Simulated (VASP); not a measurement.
A run of VASP 6.6.1 is set up as follows.

The input INCAR:

```
  PREC = Accurate
  ENCUT = 520
  EDIFF = 1E-8
  ISMEAR = -1
  SIGMA = 0.05
  LREAL = F
  LASPH = T
  NELM = 100
  ALGO = Normal
  ISIF = 2
  LWAVE = F
  LCHARG = F
  GGA = PE
  LEFG = T
  NBANDS = 13
```

File KPOINTS:

```
regular mesh
0
Gamma
  13 13 13
```

File POSCAR:

```
Ge
1.0
    2.6754197905      0.0000000000      0.0000000000
    0.0000000000      2.6754197905      0.0000000000
    0.0000000000      0.0000000000      2.6754197905
Ge
1
Direct
    0.0000000000      0.0000000000      0.0000000000
```

Potentials or basis: VASP PAW PBE potentials, release 64 (Ge_d).

Run with:

```sh
$ cat potpaw_PBE.64/Ge_d/POTCAR > POTCAR
$ mpirun -np 1 vasp_std > vasp.out
```

Task: Estimate the band gap on the k mesh.

Result: Zero (band 7 reaches 13.13 eV, above the bottom of band 8 at 4.00 eV).

Task: Estimate the pressure.

Result: 3.0 GPa.

Caveat: without QUAD_EFG the Cq values of the log hold for a quadrupole moment of 1 mb, not for the nuclei.

Run time: the VASP run behind this took 29 s on one MPI rank of Intel Xeon 6975P-C. The host was shared with other jobs, which can slow a run.
